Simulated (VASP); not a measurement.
# Mg2Ga2O3 in VASP: notebook

Runs on Mg2Ga2O3. Level: PBE. Tasks: relaxation of cell and atoms, single point.

All numbers are computed with VASP 6.6.1; they aren't measurements. Logs are shortened: lines on timing, memory, paths and dates and some standing lists are left out, and cuts for length are marked.

## Step 1: The cell of the first run

It takes space group Cmmm (No. 65, orthorhombic). Conventional cell: a = 6.762 Å, b = 8.350 Å, c = 3.791 Å, α = 90.00°, β = 90.00°, γ = 90.00°. Mg (site symmetry m2m) has 4 O at 1.94 to 2.21 Å and 1 Mg at 2.27 Å within 2.6 Å. Ga (site symmetry mmm) has 2 Ga at 1.90 Å within 2.5 Å. Within 2.5 Å of Ga (site symmetry mmm) lie 2 Ga at 1.90 Å. Within 2.7 Å of O (site symmetry 2/m) lie 2 Mg at 1.94 Å and 2 Ga at 2.69 Å. Within 2.9 Å of O (site symmetry mmm) lie 4 Mg at 2.21 Å.

The cell was generated, and may not be a known phase.

## Step 2: Relaxation of cell and atoms, PBE

Input file INCAR:

```
  PREC = Accurate
  ENCUT = 600
  EDIFF = 1E-7
  ISMEAR = 0
  SIGMA = 0.15
  LREAL = False
  LASPH = True
  NELM = 120
  ALGO = Normal
  ISIF = 3
  LWAVE = False
  LCHARG = False
  GGA = PE
  IBRION = 2
  NSW = 36
  EDIFFG = -0.08
  GGA_COMPAT = False
  NELMIN = 4
```

Input file KPOINTS:

```
Automatic mesh
0
Gamma
  2 2 3
```

Input file POSCAR:

```
Mg2Ga2O3
1.0
    3.3812077800     -4.1750363100      0.0000000000
    3.3812077800      4.1750363100      0.0000000000
    0.0000000000      0.0000000000      3.7906305400
Mg Ga O
2 2 3
Direct
    0.8640607500      0.1359392500      0.0000000000
    0.1359392500      0.8640607500      0.0000000000
    0.5000000000      0.5000000000      0.5000000000
    0.5000000000      0.5000000000      0.0000000000
    0.0000000000      0.5000000000      0.0000000000
    0.5000000000      0.0000000000      0.0000000000
    0.0000000000      0.0000000000      0.5000000000
```

Potentials or basis: VASP PAW PBE potentials, release 64 (Mg, Ga_d, O).

Launch:

```console
> cat potpaw_PBE.64/Mg/POTCAR potpaw_PBE.64/Ga_d/POTCAR potpaw_PBE.64/O/POTCAR > POTCAR
> mpirun -np 1 vasp_std > vasp.out
```

OUTCAR:

```text
PREC = Accurate
   ENCUT = 600
   EDIFF = 1E-7
   ISMEAR = 0
   LREAL = False
   LASPH = True
   NELM = 120
   ISIF = 3
   GGA = PE
   IBRION = 2
   NSW = 36
   EDIFFG = -0.08
   NELMIN = 4

 ion  position               nearest neighbor table
   1  0.864  0.136  0.000-   5 1.94   6 1.94   7 2.21   7 2.21   2 2.27   4 3.04
   2  0.136  0.864  0.000-   5 1.94   6 1.94   7 2.21   7 2.21   1 2.27   4 3.04
   3  0.500  0.500  0.500-   4 1.90   4 1.90
   4  0.500  0.500  0.000-   3 1.90   3 1.90   1 3.04   2 3.04
   5  0.000  0.500  0.000-   1 1.94   2 1.94
   6  0.500  0.000  0.000-   1 1.94   2 1.94
   7  0.000  0.000  0.500-   1 2.21   2 2.21   1 2.21   2 2.21

  LATTYP: Found a base centered orthorhombic cell.
 ALAT       =     6.7624155600
 B/A-ratio  =     1.2347766188
 C/A-ratio  =     0.5605438628

  Lattice vectors:

 A1 = (   3.3812077800,  -4.1750363100,   0.0000000000)
 A2 = (   3.3812077800,   4.1750363100,   0.0000000000)
 A3 = (   0.0000000000,   0.0000000000,   3.7906305400)

Analysis of symmetry for initial positions (statically):
=====================================================================
 Subroutine PRICEL returns:
 Original cell was already a primitive cell.

 Routine SETGRP: Setting up the symmetry group for a
 base centered orthorhombic supercell.

 Subroutine GETGRP returns: Found  8 space group operations
 (whereof  8 operations were pure point group operations)
 out of a pool of  8 trial point group operations.

The static configuration has the point symmetry D_2h.

Analysis of symmetry for dynamics (positions and initial velocities):
=====================================================================
 Subroutine PRICEL returns:
 Original cell was already a primitive cell.

 Routine SETGRP: Setting up the symmetry group for a
 base centered orthorhombic supercell.

 Subroutine GETGRP returns: Found  8 space group operations
 (whereof  8 operations were pure point group operations)
 out of a pool of  8 trial point group operations.

The dynamic configuration has the point symmetry D_2h.

 Subroutine INISYM returns: Found  8 space group operations
 (whereof  8 operations are pure point group operations),
 and found     1 'primitive' translations

----------------------------------------------------------------------------------------

                                     Primitive cell

  volume of cell :     107.0221

  direct lattice vectors                    reciprocal lattice vectors
     3.381207780 -4.175036310  0.000000000     0.147876153 -0.119759437  0.000000000
     3.381207780  4.175036310  0.000000000     0.147876153  0.119759437  0.000000000
     0.000000000  0.000000000  3.790630540     0.000000000  0.000000000  0.263808353

  length of vectors
     5.372475616  5.372475616  3.790630540     0.190288412  0.190288412  0.263808353

  position of ions in fractional coordinates (direct lattice)
     0.864060750  0.135939250  0.000000000
     0.135939250  0.864060750  0.000000000
     0.500000000  0.500000000  0.500000000
     0.500000000  0.500000000  0.000000000
     0.000000000  0.500000000  0.000000000
     0.500000000  0.000000000  0.000000000
     0.000000000  0.000000000  0.500000000

  ion indices of the primitive-cell ions
   primitive index   ion index
                 1           1
                 2           2
                 3           3
                 4           4
                 5           5
                 6           6
                 7           7

----------------------------------------------------------------------------------------

 KPOINTS: Automatic mesh

Automatic generation of k-mesh.
 Grid dimensions read from file:
 generate k-points for:    2    2    3

 Generating k-lattice:

  Cartesian coordinates                     Fractional coordinates (reciprocal lattice)
     0.073938077 -0.059879719  0.000000000     0.500000000  0.000000000  0.000000000
     0.073938077  0.059879719  0.000000000     0.000000000  0.500000000  0.000000000
     0.000000000  0.000000000  0.087936118     0.000000000  0.000000000  0.333333333

  Length of vectors
     0.095144206  0.095144206  0.087936118

  Shift w.r.t. Gamma in fractional coordinates (k-lattice)
     0.000000000  0.000000000  0.000000000

 Subroutine IBZKPT returns following result:
 ===========================================

 Found      6 irreducible k-points:

 Following reciprocal coordinates:
            Coordinates               Weight
  0.000000  0.000000  0.000000      1.000000
  0.500000  0.000000  0.000000      2.000000
  0.500000  0.500000  0.000000      1.000000
  0.000000  0.000000  0.333333      2.000000
  0.500000  0.000000  0.333333      4.000000
  0.500000  0.500000  0.333333      2.000000
   k-points           NKPTS =      6   k-points in BZ     NKDIM =      6   number of bands    NBANDS=     28
   number of dos      NEDOS =    301   number of ions     NIONS =      7
   total plane-waves  NPLWV =  69120
   dimension x,y,z NGX =    48 NGY =   48 NGZ =   30
   dimension x,y,z NGXF=    96 NGYF=   96 NGZF=   60
   ions per type =               2   2   3
   NGX,Y,Z   is equivalent  to a cutoff of  14.85, 14.85, 13.16 a.u.
   NGXF,Y,Z  is equivalent  to a cutoff of  29.71, 29.71, 26.31 a.u.
 SYSTEM =  unknown system
   PREC   = accura    normal or accurate (medium, high low for compatibility)
   ISTART =      0    job   : 0-new  1-cont  2-samecut
   ICHARG =      2    charge: 1-file 2-atom 10-const
   ISPIN  =      1    spin polarized calculation?
   LNONCOLLINEAR =      F non collinear calculations
   LSORBIT =      F    spin-orbit coupling
   LASPH  =      T    aspherical Exc in radial PAW
   ENCUT  =  600.0 eV  44.10 Ry    6.64 a.u.  10.73 10.73  7.57*2*pi/ulx,y,z
   NELM   =    120;   NELMIN=  4; NELMDL= -5     # of ELM steps
   EDIFF  = 0.1E-06   stopping-criterion for ELM
   LREAL  =      F    real-space projection
   EDIFFG = -.8E-01   stopping-criterion for IOM
   NSW    =     36    number of steps for IOM
   IBRION =      2    ionic relax: 0-MD 1-quasi-New 2-CG
   NFREE  =      1    steps in history (QN), initial steepest desc. (CG)
   ISIF   =      3    stress and relaxation
   ISYM   =      2    0-nonsym 1-usesym 2-fastsym
   POTIM  = 0.5000    time-step for ionic-motion
   TEBEG  =    0.0;   TEEND  =   0.0 temperature during run
   PSTRESS=    0.0 pullay stress
   NELECT =      48.0000    total number of electrons
   NUPDOWN=      -1.0000    fix difference up-down
   EMIN   =  10.00;   EMAX   =-10.00  energy-range for DOS
   EFERMI =   0.00;   METHOD = LEGACY
   ISMEAR =     0;   SIGMA  =   0.15  broadening in eV -4-tet -1-fermi 0-gaus
   EFERMI_NEDOS =   21; number of points for ismear=-14 and -15
   IALGO  =     38    algorithm
   IMIX   =      4    mixing-type and parameters
     AMIX     =   0.40;   BMIX     =  1.00
     AMIX_MAG =   1.60;   BMIX_MAG =  1.00
  volume/ion in A,a.u.               =      15.29       103.17
  Fermi-wavevector in a.u.,A,eV,Ry     =   1.253134  2.368079 21.365826  1.570344
  Thomas-Fermi vector in A             =   2.387001
   LORBIT       =      0    0 simple, 1 ext, 2 COOP (PROOUT), +10 PAW based schemes
   GGA     = PE    functional components
   LHFCALC =     F    Hartree Fock is set to
   AEXX    =    0.0000 exact exchange contribution
   IVDW    =     0    specifies the selected vdW correction
   LEPSILON=     F    determine dielectric tensor
   LRPA    =     F    only Hartree local field effects (RPA)
 conjugate gradient relaxation of ions
 non-spin polarized calculation
 Gauss-broadening in eV      SIGMA  =   0.15
  energy-cutoff  :      600.00
  volume of cell :      107.02
 maximum number of plane-waves:      3602
 NGX is ok and might be reduce to    48

--------------------------------------- Ionic step        1  -------------------------------------------

 number of electron      48.0000006 magnetization

 Free energy of the ion-electron system (eV)
  ---------------------------------------------------
  ext. energy  EPLUGINS =         0.00000000
  ---------------------------------------------------
  free energy    TOTEN  =       -26.68367676 eV

  energy without entropy =      -26.65235595  energy(sigma->0) =      -26.66801635

------------------------ aborting loop because EDIFF is reached ----------------------------------------

  FORCE on cell =-STRESS in cart. coord.  units (eV):
  Direction    XX          YY          ZZ          XY          YZ          ZX
  --------------------------------------------------------------------------------------
  -------------------------------------------------------------------------------------
  Total       -6.6618264      3.9373881     33.6692279      0.0000000      0.0000000      0.0000000
  in kB      -99.7310350     58.9447646    504.0459971      0.0000000      0.0000000      0.0000000
  external PRESSURE =     154.4199089 kB  Pullay stress =       0.0000000 kB

 VOLUME and BASIS-vectors are now :
 -----------------------------------------------------------------------------
  energy-cutoff  :      600.00
  volume of cell :      107.02
      direct lattice vectors                 reciprocal lattice vectors
     3.381207780 -4.175036310  0.000000000     0.147876153 -0.119759437  0.000000000
     3.381207780  4.175036310  0.000000000     0.147876153  0.119759437  0.000000000
     0.000000000  0.000000000  3.790630540     0.000000000  0.000000000  0.263808353
[... 288 lines left out ...]
 POSITION                                       TOTAL-FORCE (eV/Angst)
 -----------------------------------------------------------------------------------
      3.20451     -3.10201      0.00000        -0.000000     -0.104221      0.000000
      3.20451      3.10201      4.38262        -0.000000      0.104221     -0.000000
      3.20451      0.00000      2.19131        -0.000000      0.000000      0.000000
      3.20451      0.00000      0.00000         0.000000      0.000000      0.000000
      1.60225      2.20886      0.00000        -0.000000     -0.000000      0.000000
      1.60225     -2.20886      0.00000         0.000000     -0.000000      0.000000
      0.00000     -0.00000      2.19131        -0.000000     -0.000000      0.000000
 -----------------------------------------------------------------------------------
    total drift:                                0.000000      0.000000      0.000000

  FREE ENERGIE OF THE ION-ELECTRON SYSTEM (eV)
  ---------------------------------------------------
  free  energy   TOTEN  =       -29.3974722740 eV

  energy  without entropy=      -29.3815600210  energy(sigma->0) =      -29.38951615

--------------------------------------- Ionic step        9  -------------------------------------------

 number of electron      48.0000002 magnetization

 Free energy of the ion-electron system (eV)
  ---------------------------------------------------
  ext. energy  EPLUGINS =         0.00000000
  ---------------------------------------------------
  free energy    TOTEN  =       -29.40166619 eV

  energy without entropy =      -29.38576230  energy(sigma->0) =      -29.39371424

 E-fermi :   1.0995     XC(G=0):  -8.8545

 val. band max:        0.9600924081   @ k =   0.0000   0.0000   0.0000
 cond. band min:       1.2252930712   @ k =   0.5000   0.0000   0.0000
 fundamental gap:      0.2652006632
 Fermi energy:         1.0994702936

 k-point     1 :       0.0000    0.0000    0.0000
  band No.  band energies     occupation
      1     -15.2893      2.00000
      2     -14.9806      2.00000
      3     -14.8827      2.00000
      4     -14.3353      2.00000
      5     -14.3147      2.00000
      6     -14.1431      2.00000
[... 20 lines left out ...]
     27       3.5502      0.00000
[... 176 lines left out ...]
 POSITION                                       TOTAL-FORCE (eV/Angst)
 -----------------------------------------------------------------------------------
      3.18839     -3.12064      0.00000        -0.000000     -0.046507      0.000000
      3.18839      3.12064      0.00000        -0.000000      0.046507     -0.000000
      3.18839      0.00000      2.19830        -0.000000     -0.000000      0.000000
      3.18839      0.00000      0.00000         0.000000     -0.000000      0.000000
      1.59419      2.21741      0.00000        -0.000000     -0.000000      0.000000
      4.78258      2.21741      0.00000        -0.000000     -0.000000      0.000000
      3.18839      4.43482      2.19830        -0.000000     -0.000000      0.000000
 -----------------------------------------------------------------------------------
    total drift:                                0.000000     -0.000000      0.000000

  FREE ENERGIE OF THE ION-ELECTRON SYSTEM (eV)
  ---------------------------------------------------
  free  energy   TOTEN  =       -29.4016661875 eV

  energy  without entropy=      -29.3857622998  energy(sigma->0) =      -29.39371424

 reached required accuracy - stopping structural energy minimisation
```

Run time: 7.6 min. Hardware: 1 thread of Intel Xeon 8481C, shared host; peak memory 0.27 GiB.

What came out:

```yaml
Free_energy: -29.4017 eV
Relaxed_volume: 17.76 Å³/atom
Relaxed_cell: a = 5.462 Å, b = 5.462 Å, c = 4.397 Å, α = 90.00°, β = 90.00°, γ = 108.57°
Space_group_after_relaxing_to_0.1_Å: Cmmm (No. 65)
Energy_gained_by_relaxing: 388.3 meV/atom
Ionic_steps: 9
Pressure_after_relaxing: -0.1 GPa
Largest_force_after_relaxing: 0.047 eV/Å
Band_gap_on_the_k_mesh: 0.27 eV (least direct gap 0.51 eV)
```

Forces in eV/Å, atoms in the order of the input:
```
Mg   0.000 -0.047  0.000
Mg   0.000  0.047  0.000
Ga   0.000  0.000  0.000
Ga   0.000  0.000  0.000
O    0.000  0.000  0.000
O    0.000  0.000  0.000
O    0.000  0.000  0.000
```

The path:
| step | energy change (eV) | largest force (eV/Å) | pressure (GPa) | volume (Å³) |
| --- | --- | --- | --- | --- |
| 1 | 0.0000 | 2.4798 | 15.44 | 107.02 |
| 2 | -2.4542 | 0.1034 | -2.38 | 129.22 |
| 3 | -2.6268 | 0.7166 | -0.97 | 122.92 |
| 4 | -2.6298 | 0.6571 | -1.20 | 123.54 |
| 5 | -2.6848 | 0.3913 | 1.16 | 121.78 |
| 6 | -2.6865 | 0.2391 | 0.79 | 122.03 |
| 7 | -2.7074 | 0.1719 | 0.36 | 123.09 |
| 8 | -2.7138 | 0.1042 | -0.01 | 124.09 |
| 9 | -2.7180 | 0.0465 | -0.13 | 124.34 |

Final structure:
```yaml
crystal:
  lattice:
    - [3.18839, -4.43482, 0.00000]
    - [3.18839, 4.43482, 0.00000]
    - [0.00000, 0.00000, 4.39660]
  atoms:
    - { symbol: Mg, position: [0.85183, 0.14817, 0.00000] }
    - { symbol: Mg, position: [0.14817, 0.85183, 0.00000] }
    - { symbol: Ga, position: [0.50000, 0.50000, 0.50000] }
    - { symbol: Ga, position: [0.50000, 0.50000, 0.00000] }
    - { symbol: O, position: [0.00000, 0.50000, 0.00000] }
    - { symbol: O, position: [0.50000, 0.00000, 0.00000] }
    - { symbol: O, position: [0.00000, 0.00000, 0.50000] }
```

Caveat: the k points lie up to 0.61 Å⁻¹ apart in the final cell; the volume moved by over 15 % at a fixed basis, so the end points are rough; the relaxation stopped at a loose force limit of 0.08 eV/Å, so its end isn't a converged minimum. A k mesh can miss the band edges.

(Part 1 of 2 ends here.)

The gap in the log of VASP goes by the Fermi energy; the results here count the filled bands.